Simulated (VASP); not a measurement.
# W (Fm-3m) in VASP: notebook

The runs below take W through single point, with PBE, r2SCAN.

Everything below comes from runs of VASP 6.6.1. Logs are shortened: lines on timing, memory, paths and dates and some standing lists are left out, and cuts for length are marked.

## Step 1: The cell of the first run

The structure is cubic, space group Fm-3m (No. 225). The conventional cell has a = 4.038 Å, b = 4.038 Å, c = 4.038 Å, α = 90.00°, β = 90.00°, γ = 90.00°. Within 3.8 Å of W (site symmetry m-3m) lie 12 W at 2.86 Å.

This isn't the form of W at room conditions, which is bcc.

## Step 2: Single point, PBE (16.46 Å³/atom)

INCAR reads:

```
ALGO     = Normal         # electronic algorithm
EDIFF    = 1E-6           # SCF threshold, eV
ENCUT    = 500            # plane-wave cutoff, eV
GGA      = PE             # functional
GGA_COMPAT= F            
ISIF     = 2              # what is computed and relaxed
ISMEAR   = 0              # smearing method
LASPH    = T              # aspherical terms in the spheres
LCHARG   = F              # write CHGCAR
LREAL    = F              # projectors in reciprocal space
LWAVE    = F              # write WAVECAR
NBANDS   = 13             # bands
NELM     = 120            # most SCF steps
PREC     = Accurate       # precision mode
SIGMA    = 0.05           # smearing width, eV
```

KPOINTS reads:

```
k-points
0
Gamma
  8 8 8
```

POSCAR reads:

```
W
1.0
    0.0000000000      2.0190628741      2.0190628741
    2.0190628741      0.0000000000      2.0190628741
    2.0190628741      2.0190628741      0.0000000000
W
1
Direct
    0.0000000000      0.0000000000      0.0000000000
```

Potentials or basis: VASP PAW PBE potentials, release 64 (W_sv).

On the command line:

```
cat potpaw_PBE.64/W_sv/POTCAR > POTCAR
mpirun -np 1 vasp_std > vasp.out
```

OUTCAR:

```text
EDIFF = 1E-6
   ENCUT = 500
   GGA = PE
   ISIF = 2
   ISMEAR = 0
   LASPH = T
   LREAL = F
   NELM = 120
   PREC = Accurate

 ion  position               nearest neighbor table
   1  0.000  0.000  0.000-

  LATTYP: Found a face centered cubic cell.
 ALAT       =     4.0381257482

  Lattice vectors:

 A1 = (   0.0000000000,   2.0190628741,   2.0190628741)
 A2 = (   2.0190628741,   0.0000000000,   2.0190628741)
 A3 = (   2.0190628741,   2.0190628741,   0.0000000000)

Analysis of symmetry for initial positions (statically):
=====================================================================
 Subroutine PRICEL returns:
 Original cell was already a primitive cell.

 Routine SETGRP: Setting up the symmetry group for a
 face centered cubic supercell.

 Subroutine GETGRP returns: Found 48 space group operations
 (whereof 48 operations were pure point group operations)
 out of a pool of 48 trial point group operations.

The static configuration has the point symmetry O_h .

Analysis of symmetry for dynamics (positions and initial velocities):
=====================================================================
 Subroutine PRICEL returns:
 Original cell was already a primitive cell.

 Routine SETGRP: Setting up the symmetry group for a
 face centered cubic supercell.

 Subroutine GETGRP returns: Found 48 space group operations
 (whereof 48 operations were pure point group operations)
 out of a pool of 48 trial point group operations.

The dynamic configuration has the point symmetry O_h .

 Subroutine INISYM returns: Found 48 space group operations
 (whereof 48 operations are pure point group operations),
 and found     1 'primitive' translations

----------------------------------------------------------------------------------------

                                     Primitive cell

  volume of cell :      16.4619

  direct lattice vectors                    reciprocal lattice vectors
     0.000000000  2.019062874  2.019062874    -0.247639638  0.247639638  0.247639638
     2.019062874  0.000000000  2.019062874     0.247639638 -0.247639638  0.247639638
     2.019062874  2.019062874  0.000000000     0.247639638  0.247639638 -0.247639638

  length of vectors
     2.855386100  2.855386100  2.855386100     0.428924436  0.428924436  0.428924436

  position of ions in fractional coordinates (direct lattice)
     0.000000000  0.000000000  0.000000000

  ion indices of the primitive-cell ions
   primitive index   ion index
                 1           1

----------------------------------------------------------------------------------------

 KPOINTS: k-points

Automatic generation of k-mesh.
[... 79 lines left out ...]
   EMIN   =  10.00;   EMAX   =-10.00  energy-range for DOS
   EFERMI =   0.00;   METHOD = LEGACY
   ISMEAR =     0;   SIGMA  =   0.05  broadening in eV -4-tet -1-fermi 0-gaus
   EFERMI_NEDOS =   21; number of points for ismear=-14 and -15
   IALGO  =     38    algorithm
   IMIX   =      4    mixing-type and parameters
     AMIX     =   0.40;   BMIX     =  1.00
     AMIX_MAG =   1.60;   BMIX_MAG =  1.00
  volume/ion in A,a.u.               =      16.46       111.09
  Fermi-wavevector in a.u.,A,eV,Ry     =   1.551045  2.931050 32.732078  2.405740
  Thomas-Fermi vector in A             =   2.655621
   LORBIT       =      0    0 simple, 1 ext, 2 COOP (PROOUT), +10 PAW based schemes
   GGA     = PE    functional components
   LHFCALC =     F    Hartree Fock is set to
   AEXX    =    0.0000 exact exchange contribution
   IVDW    =     0    specifies the selected vdW correction
   LEPSILON=     F    determine dielectric tensor
   LRPA    =     F    only Hartree local field effects (RPA)
 non-spin polarized calculation
 Gauss-broadening in eV      SIGMA  =   0.05
  energy-cutoff  :      500.00
  volume of cell :       16.46
 maximum number of plane-waves:       444
 NGX is ok and might be reduce to    24

 number of electron      14.0000002 magnetization

 Free energy of the ion-electron system (eV)
  ---------------------------------------------------
  ext. energy  EPLUGINS =         0.00000000
  ---------------------------------------------------
  free energy    TOTEN  =       -12.48286655 eV

  energy without entropy =      -12.47989454  energy(sigma->0) =      -12.48138055

 E-fermi :  10.3563     XC(G=0): -13.4222

 val. band max:       10.3360589530   @ k =  -0.1250   0.1250   0.0000
 cond. band min:      10.3646459349   @ k =   0.2500   0.1250   0.0000
 fundamental gap:      0.0285869819
 Fermi energy:        10.3563381896

 k-point     1 :       0.0000    0.0000    0.0000
  band No.  band energies     occupation
      1     -63.2579      2.00000
      2     -26.8903      2.00000
      3     -26.8903      2.00000
      4     -26.8903      2.00000
      5       1.4712      2.00000
      6       9.8821      2.00000
      7       9.8821      2.00000
      8       9.8821      2.00000
      9      12.9923      0.00000
     10      12.9923      0.00000
     11      23.2258      0.00000
     12      28.4364      0.00000
     13      28.4364      0.00000
[... 354 lines left out ...]
  band No.  band energies     occupation
      1     -63.1360      2.00000
      2     -27.8694      2.00000
      3     -27.3441      2.00000
      4     -27.1383      2.00000
      5       6.4343      2.00000
      6       7.9011      2.00000
      7       9.5371      2.00000
      8      11.1397      0.00000
      9      14.9407      0.00000
     10      18.2535      0.00000
     11      19.5826      0.00000
     12      26.0741      0.00000
     13      27.3383      0.00000

 [... further k-points ...]

------------------------ aborting loop because EDIFF is reached ----------------------------------------

  FORCE on cell =-STRESS in cart. coord.  units (eV):
  Direction    XX          YY          ZZ          XY          YZ          ZX
  --------------------------------------------------------------------------------------
  -------------------------------------------------------------------------------------
  Total        0.0838665      0.0838665      0.0838665     -0.0000000     -0.0000000      0.0000000
  in kB        8.1624347      8.1624347      8.1624347     -0.0000000     -0.0000000      0.0000000
  external PRESSURE =       8.1624347 kB  Pullay stress =       0.0000000 kB

 VOLUME and BASIS-vectors are now :
 -----------------------------------------------------------------------------
  energy-cutoff  :      500.00
  volume of cell :       16.46
      direct lattice vectors                 reciprocal lattice vectors
     0.000000000  2.019062874  2.019062874    -0.247639638  0.247639638  0.247639638
     2.019062874  0.000000000  2.019062874     0.247639638 -0.247639638  0.247639638
     2.019062874  2.019062874  0.000000000     0.247639638  0.247639638 -0.247639638

 POSITION                                       TOTAL-FORCE (eV/Angst)
 -----------------------------------------------------------------------------------
      0.00000      0.00000      0.00000        -0.000000      0.000000     -0.000000
 -----------------------------------------------------------------------------------
    total drift:                               -0.000000      0.000000      0.000000

  FREE ENERGIE OF THE ION-ELECTRON SYSTEM (eV)
  ---------------------------------------------------
  free  energy   TOTEN  =       -12.4828665539 eV

  energy  without entropy=      -12.4798945435  energy(sigma->0) =      -12.48138055
```

OSZICAR:

```text
N       E                     dE             d eps       ncg     rms          rms(c)
DAV:   1     0.841017126419E+02    0.84102E+02   -0.71165E+03   759   0.118E+03
DAV:   2    -0.114834782337E+02   -0.95585E+02   -0.91848E+02   864   0.315E+02
DAV:   3    -0.130989449552E+02   -0.16155E+01   -0.16107E+01   819   0.392E+01
DAV:   4    -0.131059525483E+02   -0.70076E-02   -0.70074E-02   834   0.285E+00
DAV:   5    -0.131060185406E+02   -0.65992E-04   -0.65993E-04   839   0.256E-01    0.189E+01
DAV:   6    -0.126170220379E+02    0.48900E+00   -0.42553E-01   799   0.857E+00    0.736E+00
DAV:   7    -0.124878294905E+02    0.12919E+00   -0.21346E-01   859   0.577E+00    0.636E-01
DAV:   8    -0.124828538290E+02    0.49757E-02   -0.36279E-03   764   0.751E-01    0.103E-01
DAV:   9    -0.124828684412E+02   -0.14612E-04   -0.60731E-05   907   0.867E-02    0.553E-02
DAV:  10    -0.124828655961E+02    0.28450E-05   -0.75623E-06   824   0.378E-02    0.144E-02
DAV:  11    -0.124828665539E+02   -0.95773E-06   -0.15694E-07   447   0.425E-03
   1 F= -.12482867E+02 E0= -.12481381E+02  d E =-.297201E-02
```

It took 6.3 s on 1 thread of Intel Xeon 8481C, shared host; peak memory 0.14 GiB.

What came out:

| Property | Result |
| --- | --- |
| Free energy | -12.4829 eV |
| Pressure | 0.8 GPa |
| Band gap on the k mesh | zero (bands 7 and 8 overlap by 3.59 eV) |

Levels at points of the mesh, in eV from the Fermi level:
| k point | band 3 | band 4 | band 5 | band 6 | band 7 | band 8 | band 9 | band 10 | band 11 | band 12 |
| --- | --- | --- | --- | --- | --- | --- | --- | --- | --- | --- |
| (0.00, 0.00, 0.00) | -37.25 | -37.25 | -8.89 | -0.47 | -0.47 | -0.47 | 2.64 | 2.64 | 12.87 | 18.08 |
| (0.50, 0.00, 0.00) | -37.40 | -37.40 | -5.50 | -0.69 | -0.69 | 0.72 | 5.10 | 5.10 | 10.32 | 12.51 |
| (0.50, 0.50, 0.00) | -37.66 | -37.66 | -5.37 | -4.42 | 3.12 | 5.06 | 5.82 | 5.82 | 11.80 | 11.80 |

Caveat: spin-orbit coupling is left out, which moves the levels of the heavy elements.

## Step 3: Single point, r2SCAN (15.95 Å³/atom)

This run uses another cell than the first one, of 15.95 Å³/atom.

POSCAR reads:

```
W
1.0
    0.0000000000      1.9980539700      1.9980539700
    1.9980539700      0.0000000000      1.9980539700
    1.9980539700      1.9980539700      0.0000000000
W
1
Direct
    0.0000000000      0.0000000000      0.0000000000
```

INCAR.step1 reads:

```
  PREC = Accurate
  ENCUT = 550
  ISMEAR = 0
  SIGMA = 0.05
  LREAL = F
  LASPH = T
  NELM = 120
  NBANDS = 13
  GGA = PE
  ALGO = Normal
  EDIFF = 1E-5
  LWAVE = T
  LCHARG = F
  GGA_COMPAT = F
```

INCAR.step2 reads:

```
  PREC = Accurate
  ENCUT = 550
  EDIFF = 1E-6
  ISMEAR = 0
  SIGMA = 0.05
  LREAL = F
  LASPH = T
  NELM = 120
  ALGO = Normal
  ISIF = 2
  LWAVE = F
  LCHARG = T
  METAGGA = R2SCAN
  LMIXTAU = T
  LELF = T
  LVHAR = T
  NBANDS = 13
  ISTART = 1
  GGA_COMPAT = F
```

KPOINTS reads:

```
Automatic mesh
0
Gamma
  18 18 18
```

Potentials or basis: VASP PAW PBE potentials, release 64 (W_sv).

On the command line:

```
cat potpaw_PBE.64/W_sv/POTCAR > POTCAR
cp INCAR.step1 INCAR
mpirun -np 1 vasp_std > vasp.out
cp INCAR.step2 INCAR
mpirun -np 1 vasp_std > vasp.out
```

OUTCAR:

```text
PREC = Accurate
   ENCUT = 550
   EDIFF = 1E-6
   ISMEAR = 0
   LREAL = F
   LASPH = T
   NELM = 120
   ISIF = 2
   METAGGA = R2SCAN
   ISTART = 1

 ion  position               nearest neighbor table
   1  0.000  0.000  0.000-

  LATTYP: Found a face centered cubic cell.
 ALAT       =     3.9961079400

  Lattice vectors:

 A1 = (   0.0000000000,   1.9980539700,   1.9980539700)
 A2 = (   1.9980539700,   0.0000000000,   1.9980539700)
 A3 = (   1.9980539700,   1.9980539700,   0.0000000000)

Analysis of symmetry for initial positions (statically):
=====================================================================
 Subroutine PRICEL returns:
 Original cell was already a primitive cell.

 Routine SETGRP: Setting up the symmetry group for a
 face centered cubic supercell.

 Subroutine GETGRP returns: Found 48 space group operations
 (whereof 48 operations were pure point group operations)
 out of a pool of 48 trial point group operations.

The static configuration has the point symmetry O_h .

[... 167 lines left out ...]
  band No.  band energies     occupation
      1     -64.8318      2.00000
      2     -27.7263      2.00000
      3     -27.7263      2.00000
      4     -27.7263      2.00000
      5       1.1013      2.00000
      6      10.1053      2.00000
      7      10.1053      2.00000
      8      10.1053      2.00000
      9      13.6252      0.00000
     10      13.6252      0.00000
     11      24.1278      0.00000
     12      29.9479      0.00000
     13      29.9479      0.00000
[... 354 lines left out ...]
  band No.  band energies     occupation
      1     -64.7651      2.00000
      2     -28.3882      2.00000
      3     -27.8560      2.00000
      4     -27.7964      2.00000
      5       3.4767      2.00000
      6       8.8805      2.00000
      7      10.5802      1.99989
      8      10.7433      0.45406
      9      13.0482      0.00000
     10      14.1608      0.00000
     11      24.9471      0.00000
     12      28.5528      0.00000
     13      33.2476      0.00000

 [... further k-points ...]

------------------------ aborting loop because EDIFF is reached ----------------------------------------

  FORCE on cell =-STRESS in cart. coord.  units (eV):
  Direction    XX          YY          ZZ          XY          YZ          ZX
  --------------------------------------------------------------------------------------
  -------------------------------------------------------------------------------------
  Total        0.6176523      0.6176523      0.6176523     -0.0000000     -0.0000000      0.0000000
  in kB       62.0301793     62.0301793     62.0301793     -0.0000000     -0.0000000      0.0000000
  external PRESSURE =      62.0301793 kB  Pullay stress =       0.0000000 kB

 VOLUME and BASIS-vectors are now :
 -----------------------------------------------------------------------------
  energy-cutoff  :      550.00
  volume of cell :       15.95
      direct lattice vectors                 reciprocal lattice vectors
     0.000000000  1.998053970  1.998053970    -0.250243491  0.250243491  0.250243491
     1.998053970  0.000000000  1.998053970     0.250243491 -0.250243491  0.250243491
     1.998053970  1.998053970  0.000000000     0.250243491  0.250243491 -0.250243491

 POSITION                                       TOTAL-FORCE (eV/Angst)
 -----------------------------------------------------------------------------------
      0.00000      0.00000      0.00000         0.000000      0.000000      0.000000
 -----------------------------------------------------------------------------------
    total drift:                                0.000000     -0.000000     -0.000000

  FREE ENERGIE OF THE ION-ELECTRON SYSTEM (eV)
  ---------------------------------------------------
  free  energy   TOTEN  =       -50.7924581420 eV

  energy  without entropy=      -50.7910145974  energy(sigma->0) =      -50.79173637
```

OSZICAR.step1:

```text
N       E                     dE             d eps       ncg     rms          rms(c)
DAV:   1     0.869653008074E+02    0.86965E+02   -0.76321E+03  5088   0.126E+03
DAV:   2    -0.113388119829E+02   -0.98304E+02   -0.94590E+02  5610   0.326E+02
DAV:   3    -0.130419365698E+02   -0.17031E+01   -0.16957E+01  5670   0.408E+01
DAV:   4    -0.130492030863E+02   -0.72665E-02   -0.72663E-02  5630   0.294E+00
DAV:   5    -0.130492641071E+02   -0.61021E-04   -0.61021E-04  5730   0.256E-01    0.200E+01
DAV:   6    -0.125832896252E+02    0.46597E+00   -0.39189E-01  5410   0.834E+00    0.806E+00
DAV:   7    -0.124609653084E+02    0.12232E+00   -0.20084E-01  5640   0.565E+00    0.510E-01
DAV:   8    -0.124568099475E+02    0.41554E-02   -0.38455E-03  5150   0.805E-01    0.677E-02
DAV:   9    -0.124567851599E+02    0.24788E-04   -0.79635E-05  6028   0.104E-01    0.386E-02
DAV:  10    -0.124567866728E+02   -0.15129E-05   -0.65854E-06  2940   0.341E-02
   1 F= -.12456787E+02 E0= -.12455871E+02  d E =-.183061E-02
```

Run time: 2 min. Hardware: 1 thread of Intel Xeon (Emerald Rapids), shared host; peak memory 0.18 GiB.

Results:

```
Free energy            : -50.7925 eV
Pressure               : 6.2 GPa
Band gap on the k mesh : zero (bands 7 and 8 overlap by 3.81 eV)
```

Caveat: the cell stands under pressure; the PAW data sets were made with another functional, which shifts forces and pressure a little; spin-orbit coupling is left out, which moves the levels of the heavy elements.

The gap in the log of VASP goes by the Fermi energy; the results here count the filled bands.